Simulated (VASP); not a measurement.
Set up this calculation in VASP 6.6.1, as the native input.

* Task: single point
* Functional: PBE
* Potentials or basis: VASP PAW PBE potentials, release 64 (Co, Rh_pv, As)
* Cutoff: 520 eV
* k mesh: 3 × 4 × 3
* Occupations: tetrahedron, width 0.1 eV
* Spin: no spin polarisation
* Dipole correction: no
* k mesh for the DOS: 5 × 6 × 5
* Occupations for the DOS: tetrahedron
* Further INCAR settings: ALGO = Normal; EDIFF = 1e-06

The system is CoAsRh.

```
CELL_PARAMETERS angstrom
5.58089 -0.69182 -0.15396
0.52226 5.14610 0.21188
-0.21206 -1.16268 5.94024
ATOMIC_POSITIONS crystal
Co 0.13278 0.95012 0.90921
Co 0.63910 0.94749 0.99246
Co 0.79505 0.29524 0.82159
Co 0.96052 0.27221 0.19029
Rh 0.12667 0.64887 0.46913
Rh 0.50573 0.94019 0.60389
Rh 0.11510 0.17673 0.56719
Rh 0.57718 0.52764 0.13673
As 0.81416 0.90287 0.33442
As 0.69276 0.51137 0.52373
As 0.38494 0.55502 0.77621
As 0.40587 0.15375 0.27808
```

One way to write it, as run:

POSCAR

```
CoAsRh
1.0
    5.5808860000     -0.6918180000     -0.1539600000
    0.5222560000      5.1461000000      0.2118780000
   -0.2120590000     -1.1626780000      5.9402420000
Co Rh As
4 4 4
Direct
    0.1327790000      0.9501240000      0.9092110000
    0.6390980000      0.9474950000      0.9924580000
    0.7950470000      0.2952410000      0.8215850000
    0.9605200000      0.2722060000      0.1902930000
    0.1266700000      0.6488720000      0.4691260000
    0.5057270000      0.9401930000      0.6038850000
    0.1151050000      0.1767310000      0.5671890000
    0.5771810000      0.5276360000      0.1367290000
    0.8141600000      0.9028690000      0.3344210000
    0.6927600000      0.5113670000      0.5237270000
    0.3849430000      0.5550170000      0.7762140000
    0.4058720000      0.1537500000      0.2780830000
```

INCAR.step1

```
PREC = Accurate
ENCUT = 520
EDIFF = 1E-6
ISMEAR = -5
SIGMA = 0.1
LREAL = F
LASPH = T
NELM = 60
ALGO = Normal
ISIF = 2
LWAVE = F
LCHARG = T
LMAXMIX = 4
GGA = PE
NBANDS = 70
```

KPOINTS.step1

```
regular mesh
0
Gamma
  3 4 3
```

INCAR.step2

```
PREC = Accurate
ENCUT = 520
EDIFF = 1E-6
ISMEAR = -5
SIGMA = 0.1
LREAL = F
LASPH = T
NELM = 60
ALGO = Normal
ISIF = 2
LWAVE = F
LCHARG = F
LMAXMIX = 4
GGA = PE
LORBIT = 10
NEDOS = 1001
ICHARG = 11
```

KPOINTS.step2

```
regular mesh
0
Gamma
  5 6 5
```

Potentials or basis: VASP PAW PBE potentials, release 64 (Co, Rh_pv, As).

Run with:

```bash
$ cat potpaw_PBE.64/Co/POTCAR potpaw_PBE.64/Rh_pv/POTCAR potpaw_PBE.64/As/POTCAR > POTCAR
$ cp INCAR.step1 INCAR
$ cp KPOINTS.step1 KPOINTS
$ mpirun -np 1 vasp_std > vasp.out
$ cp INCAR.step2 INCAR
$ cp KPOINTS.step2 KPOINTS
$ mpirun -np 1 vasp_std > vasp.out
```

Results of the run:

```json
{
 "Valence electrons inside the program's atomic spheres": "Co 7.97, 8.32, 8.26, 8.27; Rh 13.93, 14.05, 13.99, 14.00; As 2.87, 2.85, 2.81, 2.79"
}
```

Caveat: the k points lie up to 0.37 Å⁻¹ apart; the run has no spin polarisation.

Wall time 14 min on 1 thread of Intel(R) Xeon(R) Platinum 8488C (Sapphire Rapids), with other jobs on the host, peak memory 0.76 GiB.
